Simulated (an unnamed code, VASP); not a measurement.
Two plane-wave programs on Na

The input POSCAR:

```
Na
1.0
    3.7062322905      0.0000000000      0.0000000000
   -1.8531161453      3.2096913159      0.0000000000
    0.0000000000      0.0000000000      6.3574608042
Na
2
Direct
    0.3333333333      0.6666666667      0.2500000000
    0.6666666667      0.3333333333      0.7500000000
```

Contents of INCAR.step1:

```
SYSTEM = Na
ALGO     = Normal         ! electronic algorithm
EDIFF    = 1E-4           ! SCF threshold, eV
ENCUT    = 520            ! plane-wave cutoff, eV
GGA      = PE             ! functional
ISMEAR   = 0              ! smearing method
LASPH    = .TRUE.         ! aspherical terms in the spheres
LCHARG   = .FALSE.        ! write CHGCAR
LREAL    = .FALSE.        ! projectors in reciprocal space
LWAVE    = .TRUE.         ! write WAVECAR
NBANDS   = 14             ! bands
NELM     = 100            ! most SCF steps
PREC     = Accurate       ! precision mode
SIGMA    = 0.15           ! smearing width, eV
```

Contents of INCAR.step2:

```
SYSTEM = Na
ALGO     = Normal         ! electronic algorithm
EDIFF    = 1E-6           ! SCF threshold, eV
ENCUT    = 520            ! plane-wave cutoff, eV
ISIF     = 2              ! what is computed and relaxed
ISMEAR   = 0              ! smearing method
ISTART   = 1            
LASPH    = .TRUE.         ! aspherical terms in the spheres
LCHARG   = .FALSE.        ! write CHGCAR
LMIXTAU  = .TRUE.       
LREAL    = .FALSE.        ! projectors in reciprocal space
LWAVE    = .FALSE.        ! write WAVECAR
METAGGA  = R2SCAN         ! meta-GGA
NBANDS   = 14             ! bands
NELM     = 100            ! most SCF steps
PREC     = Accurate       ! precision mode
SIGMA    = 0.15           ! smearing width, eV
```

Contents of KPOINTS:

```
k-points
0
G
  18 18 10
  0 0 0
```

Input for the unnamed code:

```yaml
crystal:
  lattice:
    - [3.7062322905, 0.0, 0.0]
    - [-1.8531161453, 3.2096913159, 0.0]
    - [0.0, 0.0, 6.3574608042]
  atoms:
    - { symbol: Na, position: [0.3333333333, 0.6666666667, 0.25] }
    - { symbol: Na, position: [0.6666666667, 0.3333333333, 0.75] }
basis:
  ecutwfc: 500
kpoints:
  mp_grid: { grid: [18, 18, 10] }
hamiltonian:
  xc: r2scan
scf:
  occupations: { method: gaussian, width: 0.15 }
output:
  forces: true
  stress: true
  eigenvalues: true
```

Alike in both runs: task single point; functional r2SCAN; k mesh 18 × 18 × 10; occupations gaussian, width 0.15 eV; no spin polarisation.

```csv
,VASP,unnamed code
version,VASP 6.6.1,unnamed code
potentials or method,"VASP PAW PBE potentials, release 64 (Na_pv)","scalar-relativistic, plane waves, PAW"
plane-wave cutoff (eV),520,500
valence electrons in the cell,14,18
```

|  | VASP | unnamed code | unnamed code less VASP |
| --- | --- | --- | --- |
| gap on the k mesh at the Fermi level (eV) | none | none | - |
| pressure (GPa) | 0.0 | 0.0 | 0.00 |
| traceless stress, the component that is largest in VASP (GPa) | -0.44 | -0.41 | +0.025 |

VASP's potentials were made for PBE, not for r2SCAN. A gap of «none» marks a metal or a gap that the smearing closes. VASP's potentials hold 14 valence electrons a cell and the unnamed code's 18, so a difference there can come from the potentials and not from the codes.

Cost of the runs:

- unnamed code: 18 s of wall time on 1 thread of an Arm Neoverse V2, started by `dft run input.yaml --threads 1 --pin off --max-ram 2560MiB --backend cpu --events-out ev --progress --plain --runs-dir out`.

Each run was timed once on a shared host, so it is rough. A run may also have computed things that aren't shown. The unnamed code was a development build. These times show the scale of the cost.
